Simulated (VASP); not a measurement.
# Ti6Si in VASP: single point with LDA

Aim: the single point of Ti6Si with LDA.

Everything below comes from runs of VASP 6.6.1. Logs are shortened: lines on timing, memory, paths and dates and some standing lists are left out, and cuts for length are marked.

### Step 1. The cell of the first run

The cell holds a slab with vacuum, 7 atoms: a = 4.476 Å, b = 4.476 Å, c = 21.389 Å, α = 90.00°, β = 90.00°, γ = 120.00°.

### Step 2. Single point, LDA, collinear spin

INCAR

```
  ALGO = Normal
  DIPOL = 0.5 0.5 0.316
  EDIFF = 1E-6
  ENCUT = 520
  IDIPOL = 3
  ISIF = 2
  ISMEAR = 0
  ISPIN = 2
  LASPH = True
  LCHARG = True
  LDIPOL = True
  LELF = True
  LMAXMIX = 4
  LORBIT = 11
  LREAL = False
  LVACPOTAV = True
  LVHAR = True
  LWAVE = False
  MAGMOM = 0 0 0 0 0 0 2
  NBANDS = 51
  NELM = 150
  PREC = Accurate
  SIGMA = 0.1
```

KPOINTS

```
k-points
0
Gamma
  6 6 1
```

POSCAR

```
Ti6Si
1.0
    4.4761187327      0.0000000000      0.0000000000
   -2.2380593663      3.8764325329      0.0000000000
    0.0000000000      0.0000000000     21.3888628797
Ti Si
6 1
Direct
    0.6666666667      0.3333333333      0.1870132144
    0.3333333333      0.6666666667      0.2297309557
    0.0000000000      0.0000000000      0.2724486969
    0.6666666667      0.3333333333      0.3119457425
    0.3333333333      0.6666666667      0.3433191670
    0.0000000000      0.0000000000      0.3922070531
    0.7777777778     -0.7777777778      0.4721552023
```

Potentials or basis: VASP PAW LDA potentials, release 64 (Ti_sv, Si).

Command:

```sh
cat potpaw_LDA.64/Ti_sv/POTCAR potpaw_LDA.64/Si/POTCAR > POTCAR
mpirun -np 1 vasp_std > vasp.out
```

OUTCAR:

```text
EDIFF = 1E-6
   ENCUT = 520
   ISIF = 2
   ISMEAR = 0
   ISPIN = 2
   LASPH = True
   LORBIT = 11
   LREAL = False
   NELM = 150
   PREC = Accurate

 ion  position               nearest neighbor table
   1  0.667  0.333  0.187-   4 2.67   2 2.74   2 2.74   2 2.74
   2  0.333  0.667  0.230-   5 2.43   3 2.74   3 2.74   3 2.74   1 2.74   1 2.74   1 2.74
   3  0.000  0.000  0.272-   6 2.56   4 2.72   4 2.72   4 2.72   2 2.74   2 2.74   2 2.74
   4  0.667  0.333  0.312-   5 2.67   5 2.67   5 2.67   1 2.67   3 2.72   3 2.72   3 2.72
   5  0.333  0.667  0.343-   2 2.43   4 2.67   4 2.67   4 2.67   6 2.79   6 2.79   6 2.79
   6  0.000  0.000  0.392-   7 2.43   3 2.56   5 2.79   5 2.79   5 2.79
   7  0.778  0.222  0.472-   6 2.43

  LATTYP: Found a hexagonal cell.
 ALAT       =     4.4761187327
 C/A-ratio  =     4.7784395716

  Lattice vectors:

 A1 = (   4.4761187327,   0.0000000000,   0.0000000000)
 A2 = (  -2.2380593663,   3.8764325329,   0.0000000000)
 A3 = (   0.0000000000,   0.0000000000,  21.3888628797)

Analysis of symmetry for initial positions (statically):
=====================================================================
 Subroutine PRICEL returns:
 Original cell was already a primitive cell.

 Routine SETGRP: Setting up the symmetry group for a
 hexagonal supercell.

 Subroutine GETGRP returns: Found  2 space group operations
 (whereof  2 operations were pure point group operations)
 out of a pool of 24 trial point group operations.

The static configuration has the point symmetry C_1h.

Analysis of symmetry for dynamics (positions and initial velocities):
=====================================================================
 Subroutine PRICEL returns:
 Original cell was already a primitive cell.

 Routine SETGRP: Setting up the symmetry group for a
 hexagonal supercell.

 Subroutine GETGRP returns: Found  2 space group operations
 (whereof  2 operations were pure point group operations)
 out of a pool of 24 trial point group operations.

The dynamic configuration has the point symmetry C_1h.

Analysis of structural, dynamic, and magnetic symmetry:
=====================================================================
 Subroutine PRICEL returns:
 Original cell was already a primitive cell.

 Routine SETGRP: Setting up the symmetry group for a
 hexagonal supercell.

 Subroutine GETGRP returns: Found  2 space group operations
 (whereof  2 operations were pure point group operations)
[... 147 lines left out ...]
 Free energy of the ion-electron system (eV)
  ---------------------------------------------------
  ext. energy  EPLUGINS =         0.00000000
  ---------------------------------------------------
  free energy    TOTEN  =       -50.76374789 eV

  energy without entropy =      -50.69477740  energy(sigma->0) =      -50.72926264

 E-fermi :  -0.3225     XC(G=0):  -4.7953

 val. band max:       -0.3233793454   @ k =   0.5000   0.5000   0.0000
 cond. band min:      -0.3028036399   @ k =  -0.1667   0.1667   0.0000
 fundamental gap:      0.0205757054
 Fermi energy:        -0.3225224511

 spin component 1

 k-point     1 :       0.0000    0.0000    0.0000
  band No.  band energies     occupation
      1     -56.5984      1.00000
      2     -56.2881      1.00000
      3     -55.9777      1.00000
      4     -55.8102      1.00000
      5     -55.7807      1.00000
      6     -55.6430      1.00000
[... 678 lines left out ...]
     49       1.6258      0.00000
     50       1.7490      0.00000
 Fermi energy:        -0.3225224511

 spin component 2

 k-point     1 :       0.0000    0.0000    0.0000
  band No.  band energies     occupation
      1     -56.5986      1.00000
      2     -56.2881      1.00000
      3     -55.9778      1.00000
      4     -55.8102      1.00000
      5     -55.7808      1.00000
      6     -55.6432      1.00000
[... 678 lines left out ...]
     49       1.6257      0.00000
     50       1.7489      0.00000
 [bands above 50 left out]

------------------------ aborting loop because EDIFF is reached ----------------------------------------

  FORCE on cell =-STRESS in cart. coord.  units (eV):
  Direction    XX          YY          ZZ          XY          YZ          ZX
  --------------------------------------------------------------------------------------
  -------------------------------------------------------------------------------------
  Total       -4.2486904     -5.2607098     -3.5935294     -0.8764345      0.9977764     -1.7281994
  in kB      -18.3418925    -22.7108506    -15.5135169     -3.7836287      4.3074701     -7.4607573
  external PRESSURE =     -18.8554200 kB  Pullay stress =       0.0000000 kB

 VOLUME and BASIS-vectors are now :
 -----------------------------------------------------------------------------
  energy-cutoff  :      520.00
  volume of cell :      371.13
      direct lattice vectors                 reciprocal lattice vectors
     4.476118733  0.000000000  0.000000000     0.223407836  0.128984574  0.000000000
    -2.238059366  3.876432533  0.000000000     0.000000000  0.257969149  0.000000000
     0.000000000  0.000000000 21.388862880     0.000000000  0.000000000  0.046753304

 POSITION                                       TOTAL-FORCE (eV/Angst)
 -----------------------------------------------------------------------------------
      2.23806      1.29214      4.00000        -0.031430      0.018146      0.010698
     -0.00000      2.58429      4.91368        -0.049760      0.028729      0.504123
      0.00000      0.00000      5.82737         0.084746     -0.048928     -0.710956
      2.23806      1.29214      6.67216         0.105275     -0.060780      0.056614
     -0.00000      2.58429      7.34321         0.082561     -0.047666      0.886789
      0.00000      0.00000      8.38886         0.717810     -0.414428      0.751999
      2.98408      0.86143     10.09886        -0.909202      0.524928     -1.499267
 -----------------------------------------------------------------------------------
    total drift:                               -0.000021      0.000012     -0.001264

  FREE ENERGIE OF THE ION-ELECTRON SYSTEM (eV)
  ---------------------------------------------------
  free  energy   TOTEN  =       -50.7637478929 eV

  energy  without entropy=      -50.6947773955  energy(sigma->0) =      -50.72926264

 vacuum level on the upper side and lower side of the slab         4.686         3.389

 total charge

# of ion       s       p       d       tot
------------------------------------------
    1        2.255   6.015   1.962  10.232
    2        2.282   6.068   2.106  10.456
    3        2.263   6.142   1.993  10.398
    4        2.261   6.136   1.999  10.396
    5        2.280   6.099   2.077  10.456
    6        2.250   6.073   1.989  10.312
    7        0.912   0.634   0.000   1.545
--------------------------------------------------
tot         14.503  37.167  12.127  63.797

 magnetization (x)

# of ion       s       p       d       tot
------------------------------------------
    1       -0.000  -0.000  -0.000  -0.000
    2       -0.000  -0.000  -0.000  -0.000
    3       -0.000  -0.000   0.000   0.000
    4       -0.000  -0.000  -0.000  -0.000
    5       -0.000  -0.000   0.000   0.000
    6        0.000   0.000   0.000   0.000
    7       -0.000   0.000   0.000   0.000
--------------------------------------------------
tot         -0.000  -0.000  -0.000  -0.001
```

OSZICAR:

```text
N       E                     dE             d eps       ncg     rms          rms(c)
DAV:   1     0.880022380122E+03    0.88002E+03   -0.40316E+04  3276   0.142E+03
DAV:   2     0.607500265848E+02   -0.81927E+03   -0.79814E+03  2836   0.459E+02
DAV:   3    -0.392391423191E+02   -0.99989E+02   -0.96779E+02  4402   0.142E+02
[... 45 lines left out ...]
DAV:  49    -0.507637405550E+02   -0.21788E-05   -0.40311E-05  4202   0.237E-02    0.602E-03
DAV:  50    -0.507637438693E+02   -0.33143E-05   -0.13489E-06  2104   0.633E-03    0.286E-03
DAV:  51    -0.507637459426E+02   -0.20733E-05   -0.23040E-06  1967   0.690E-03    0.481E-03
DAV:  52    -0.507637471339E+02   -0.11913E-05   -0.17504E-06  1864   0.822E-03    0.204E-03
DAV:  53    -0.507637478929E+02   -0.75905E-06   -0.38936E-07  1651   0.371E-03
   1 F= -.50763748E+02 E0= -.50729263E+02  d E =-.689705E-01  mag=    -0.0000
```

stdout:

```text
POSCAR found type information on POSCAR TiSi
 POSCAR found :  2 types and       7 ions
 scaLAPACK will be used
 LDA part: xc-table for (Slater(with rela. corr.)+CA(PZ))
 , standard interpolation
 POSCAR, INCAR and KPOINTS ok, starting setup
 FFT: planning ... GRIDC
 FFT: planning ... GRID_SOFT
 FFT: planning ... GRID
 WAVECAR not read
 entering main loop
 -----------------------------------------------------------------------------
|                                                                             |
|           W    W    AA    RRRRR   N    N  II  N    N   GGGG   !!!           |
|           W    W   A  A   R    R  NN   N  II  NN   N  G    G  !!!           |
|           W    W  A    A  R    R  N N  N  II  N N  N  G       !!!           |
|           W WW W  AAAAAA  RRRRR   N  N N  II  N  N N  G  GGG   !            |
|           WW  WW  A    A  R   R   N   NN  II  N   NN  G    G                |
|           W    W  A    A  R    R  N    N  II  N    N   GGGG   !!!           |
|                                                                             |
|     Did not find any points to average over, which means that no vacuum     |
|     field-free region was found. Please increase the size of  your cell     |
|     in the dimension of the dipole correction to obtain accurate            |
|     workfunction values.                                                    |
|                                                                             |
 -----------------------------------------------------------------------------
```

Wall time 37 min (1 thread of Oxide Virtual Turin-like, shared host); peak memory 0.6 GiB.

Results:

```yaml
Free_energy: -50.7637 eV
Largest_force: 1.830 eV/Å
Band_gap_on_the_k_mesh: zero (filled and empty bands overlap)
Net_moment: 0.00 μB per cell
Valence_electrons_inside_the_program's_atomic_spheres: Ti 10.23, 10.46, 10.40, 10.31 (each value once); Si 1.54
```

Forces on the atoms (eV/Å):
```
Ti  -0.031  0.018  0.011
Ti  -0.050  0.029  0.504
Ti   0.085 -0.049 -0.711
Ti   0.105 -0.061  0.057
Ti   0.083 -0.048  0.887
Ti   0.718 -0.414  0.752
Si  -0.909  0.525 -1.499
```

The gap in the log of VASP goes by the Fermi energy; the results here count the filled bands.